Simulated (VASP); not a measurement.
# CsI (Fm-3m) in VASP: settings compared, part 2 of 3

VASP 6.6.1. The steps go on from the part before.

## 3. Single point, LDA

Input file INCAR:

```
ALGO = Normal
EDIFF = 1E-6
ENCUT = 500
GGA_COMPAT = False
ISIF = 2
ISMEAR = 0
LASPH = True
LCHARG = True
LELF = True
LREAL = False
LVHAR = True
LWAVE = False
NBANDS = 15
NELECT = 15.5
NELM = 120
PREC = Accurate
SIGMA = 0.1
```

Input file KPOINTS:

```
k-points
0
Gamma
  4 4 4
```

Input file POSCAR:

```
CsI
1.0
    0.0000000000      3.9050812520      3.9050812520
    3.9050812520      0.0000000000      3.9050812520
    3.9050812520      3.9050812520      0.0000000000
Cs I
1 1
Direct
    0.0000000000      0.0000000000      0.0000000000
    0.5000000000      0.5000000000      0.5000000000
```

Potentials or basis: VASP PAW LDA potentials, release 64 (Cs_sv, I).

Started as:

```
$ cat potpaw_LDA.64/Cs_sv/POTCAR potpaw_LDA.64/I/POTCAR > POTCAR
$ mpirun -np 1 vasp_std > vasp.out
```

OUTCAR:

```text
EDIFF = 1E-6
   ENCUT = 500
   ISIF = 2
   ISMEAR = 0
   LASPH = True
   LREAL = False
   NELECT = 15.5
   NELM = 120
   PREC = Accurate

 ion  position               nearest neighbor table
   1  0.000  0.000  0.000-
   2  0.500  0.500  0.500-

  LATTYP: Found a face centered cubic cell.
 ALAT       =     7.8101625040

  Lattice vectors:

 A1 = (   0.0000000000,   3.9050812520,   3.9050812520)
 A2 = (   3.9050812520,   0.0000000000,   3.9050812520)
 A3 = (   3.9050812520,   3.9050812520,   0.0000000000)

Analysis of symmetry for initial positions (statically):
=====================================================================
 Subroutine PRICEL returns:
 Original cell was already a primitive cell.

 Routine SETGRP: Setting up the symmetry group for a
 face centered cubic supercell.

 Subroutine GETGRP returns: Found 48 space group operations
 (whereof 48 operations were pure point group operations)
 out of a pool of 48 trial point group operations.

The static configuration has the point symmetry O_h .

Analysis of symmetry for dynamics (positions and initial velocities):
=====================================================================
 Subroutine PRICEL returns:
 Original cell was already a primitive cell.

 Routine SETGRP: Setting up the symmetry group for a
 face centered cubic supercell.

 Subroutine GETGRP returns: Found 48 space group operations
 (whereof 48 operations were pure point group operations)
 out of a pool of 48 trial point group operations.

The dynamic configuration has the point symmetry O_h .

 Subroutine INISYM returns: Found 48 space group operations
 (whereof 48 operations are pure point group operations),
 and found     1 'primitive' translations

----------------------------------------------------------------------------------------

                                     Primitive cell

  volume of cell :     119.1023

  direct lattice vectors                    reciprocal lattice vectors
     0.000000000  3.905081252  3.905081252    -0.128038309  0.128038309  0.128038309
     3.905081252  0.000000000  3.905081252     0.128038309 -0.128038309  0.128038309
     3.905081252  3.905081252  0.000000000     0.128038309  0.128038309 -0.128038309

  length of vectors
     5.522618869  5.522618869  5.522618869     0.221768856  0.221768856  0.221768856

  position of ions in fractional coordinates (direct lattice)
     0.000000000  0.000000000  0.000000000
     0.500000000  0.500000000  0.500000000

  ion indices of the primitive-cell ions
   primitive index   ion index
                 1           1
                 2           2

----------------------------------------------------------------------------------------

 KPOINTS: k-points

Automatic generation of k-mesh.
 Grid dimensions read from file:
 generate k-points for:    4    4    4

 Generating k-lattice:

  Cartesian coordinates                     Fractional coordinates (reciprocal lattice)
    -0.032009577  0.032009577  0.032009577     0.250000000  0.000000000  0.000000000
     0.032009577 -0.032009577  0.032009577     0.000000000  0.250000000  0.000000000
     0.032009577  0.032009577 -0.032009577     0.000000000  0.000000000  0.250000000

  Length of vectors
     0.055442214  0.055442214  0.055442214

  Shift w.r.t. Gamma in fractional coordinates (k-lattice)
     0.000000000  0.000000000  0.000000000

 Subroutine IBZKPT returns following result:
 ===========================================

 Found      8 irreducible k-points:

 Following reciprocal coordinates:
            Coordinates               Weight
  0.000000  0.000000  0.000000      1.000000
  0.250000  0.000000  0.000000      8.000000
  0.500000  0.000000  0.000000      4.000000
  0.250000  0.250000  0.000000      6.000000
  0.500000  0.250000  0.000000     24.000000
 -0.250000  0.250000  0.000000     12.000000
  0.500000  0.500000  0.000000      3.000000
 -0.250000  0.500000  0.250000      6.000000
   k-points           NKPTS =      8   k-points in BZ     NKDIM =      8   number of bands    NBANDS=     15
   number of dos      NEDOS =    301   number of ions     NIONS =      2
   total plane-waves  NPLWV =  64000
   dimension x,y,z NGX =    40 NGY =   40 NGZ =   40
   dimension x,y,z NGXF=    80 NGYF=   80 NGZF=   80
   ions per type =               1   1
   NGX,Y,Z   is equivalent  to a cutoff of  12.04, 12.04, 12.04 a.u.
   NGXF,Y,Z  is equivalent  to a cutoff of  24.08, 24.08, 24.08 a.u.
 SYSTEM =  unknown system
   PREC   = accura    normal or accurate (medium, high low for compatibility)
   ISTART =      0    job   : 0-new  1-cont  2-samecut
   ICHARG =      2    charge: 1-file 2-atom 10-const
   ISPIN  =      1    spin polarized calculation?
   LNONCOLLINEAR =      F non collinear calculations
   LSORBIT =      F    spin-orbit coupling
   LASPH  =      T    aspherical Exc in radial PAW
   ENCUT  =  500.0 eV  36.75 Ry    6.06 a.u.  10.07 10.07 10.07*2*pi/ulx,y,z
   NELM   =    120;   NELMIN=  2; NELMDL= -5     # of ELM steps
   EDIFF  = 0.1E-05   stopping-criterion for ELM
   LREAL  =      F    real-space projection
   EDIFFG = 0.1E-04   stopping-criterion for IOM
   NSW    =      0    number of steps for IOM
   IBRION =     -1    ionic relax: 0-MD 1-quasi-New 2-CG
   NFREE  =      0    steps in history (QN), initial steepest desc. (CG)
   ISIF   =      2    stress and relaxation
   ISYM   =      2    0-nonsym 1-usesym 2-fastsym
   POTIM  = 0.5000    time-step for ionic-motion
   TEBEG  =    0.0;   TEEND  =   0.0 temperature during run
   PSTRESS=    0.0 pullay stress
   NELECT =      15.5000    total number of electrons
   NUPDOWN=      -1.0000    fix difference up-down
   EMIN   =  10.00;   EMAX   =-10.00  energy-range for DOS
   EFERMI =   0.00;   METHOD = LEGACY
   ISMEAR =     0;   SIGMA  =   0.10  broadening in eV -4-tet -1-fermi 0-gaus
   EFERMI_NEDOS =   21; number of points for ismear=-14 and -15
   IALGO  =     38    algorithm
   IMIX   =      4    mixing-type and parameters
     AMIX     =   0.40;   BMIX     =  1.00
     AMIX_MAG =   1.60;   BMIX_MAG =  1.00
  volume/ion in A,a.u.               =      59.55       401.87
  Fermi-wavevector in a.u.,A,eV,Ry     =   0.829619  1.567752  9.364449  0.688268
  Thomas-Fermi vector in A             =   1.942197
   LORBIT       =      0    0 simple, 1 ext, 2 COOP (PROOUT), +10 PAW based schemes
   GGA     = CA    functional components
   LHFCALC =     F    Hartree Fock is set to
   AEXX    =    0.0000 exact exchange contribution
   IVDW    =     0    specifies the selected vdW correction
   LEPSILON=     F    determine dielectric tensor
   LRPA    =     F    only Hartree local field effects (RPA)
 non-spin polarized calculation
 Gauss-broadening in eV      SIGMA  =   0.10
  energy-cutoff  :      500.00
  volume of cell :      119.10
 maximum number of plane-waves:      3042
   NGX = 21   NGY = 21   NGZ = 21

 number of electron      15.4999997 magnetization

 Free energy of the ion-electron system (eV)
  ---------------------------------------------------
  ext. energy  EPLUGINS =         0.00000000
  ---------------------------------------------------
  free energy    TOTEN  =        -5.47191167 eV

  energy without entropy =       -5.43518674  energy(sigma->0) =       -5.45354920

 E-fermi :  -1.4065     XC(G=0):  -6.9418

 val. band max:       -1.4223067996   @ k =   0.5000   0.5000   0.0000
 cond. band min:      -1.3996379153   @ k =   0.2500   0.2500   0.0000
 fundamental gap:      0.0226688843
 Fermi energy:        -1.4064830565

 k-point     1 :       0.0000    0.0000    0.0000
  band No.  band energies     occupation
      1     -20.5512      2.00000
      2     -11.7496      2.00000
      3      -7.3622      2.00000
      4      -7.3622      2.00000
      5      -7.3622      2.00000
      6      -1.3478      0.40621
      7      -1.3478      0.40621
      8      -1.3478      0.40621
      9       2.8270      0.00000
     10       4.7475      0.00000
     11       4.7475      0.00000
     12       4.7475      0.00000
     13       5.2708      0.00000
     14       5.2708      0.00000
[... 113 lines left out ...]
      2     -11.7396      2.00000
      3      -7.4877      2.00000
      4      -7.4877      2.00000
      5      -7.3505      2.00000
      6      -1.7360      2.00000
      7      -1.5203      1.89246
      8      -1.5203      1.89246
      9       4.7424      0.00000
     10       4.7424      0.00000
     11       5.6481      0.00000
     12       5.8224      0.00000
     13       7.5756      0.00000
     14       7.6823      0.00000
     15       7.9185      0.00000

------------------------ aborting loop because EDIFF is reached ----------------------------------------

  FORCE on cell =-STRESS in cart. coord.  units (eV):
  Direction    XX          YY          ZZ          XY          YZ          ZX
  --------------------------------------------------------------------------------------
  -------------------------------------------------------------------------------------
  Total       -3.1823878     -3.1823878     -3.1823878      0.0000000      0.0000000      0.0000000
  in kB      -42.8098259    -42.8098259    -42.8098259      0.0000000      0.0000000      0.0000000
  external PRESSURE =     -42.8098259 kB  Pullay stress =       0.0000000 kB

 VOLUME and BASIS-vectors are now :
 -----------------------------------------------------------------------------
  energy-cutoff  :      500.00
  volume of cell :      119.10
      direct lattice vectors                 reciprocal lattice vectors
     0.000000000  3.905081252  3.905081252    -0.128038309  0.128038309  0.128038309
     3.905081252  0.000000000  3.905081252     0.128038309 -0.128038309  0.128038309
     3.905081252  3.905081252  0.000000000     0.128038309  0.128038309 -0.128038309

 POSITION                                       TOTAL-FORCE (eV/Angst)
 -----------------------------------------------------------------------------------
      0.00000      0.00000      0.00000         0.000000      0.000000     -0.000000
      3.90508      3.90508      3.90508        -0.000000      0.000000      0.000000
 -----------------------------------------------------------------------------------
    total drift:                                0.000000     -0.000000     -0.000000

  FREE ENERGIE OF THE ION-ELECTRON SYSTEM (eV)
  ---------------------------------------------------
  free  energy   TOTEN  =        -5.4719116672 eV

  energy  without entropy=       -5.4351867414  energy(sigma->0) =       -5.45354920
```

It took 12 s on 1 thread of Intel Xeon Platinum 8488C (Sapphire Rapids), shared host; peak memory 0.19 GiB.

What came out:

- Free energy: -5.4719 eV

Levels at points of the mesh, in eV from the Fermi level:
```tsv
k point	band 6	band 7	band 8	band 9	band 10	band 11
(0.00, 0.00, 0.00)	0.06	0.06	0.06	4.23	6.15	6.15
(0.50, 0.00, 0.00)	-0.64	-0.25	-0.25	6.27	6.71	7.88
(0.50, 0.50, 0.00)	-0.17	-0.02	-0.02	4.95	6.23	7.46
```

Caveat: the cell carries a net charge on a neutralising background, which shifts energy and pressure; the cell is charged against a uniform background, so pressure and absolute levels hang on convention; spin-orbit coupling is left out, which moves the levels of the heavy elements.

(Continued in part 3 of 3.)
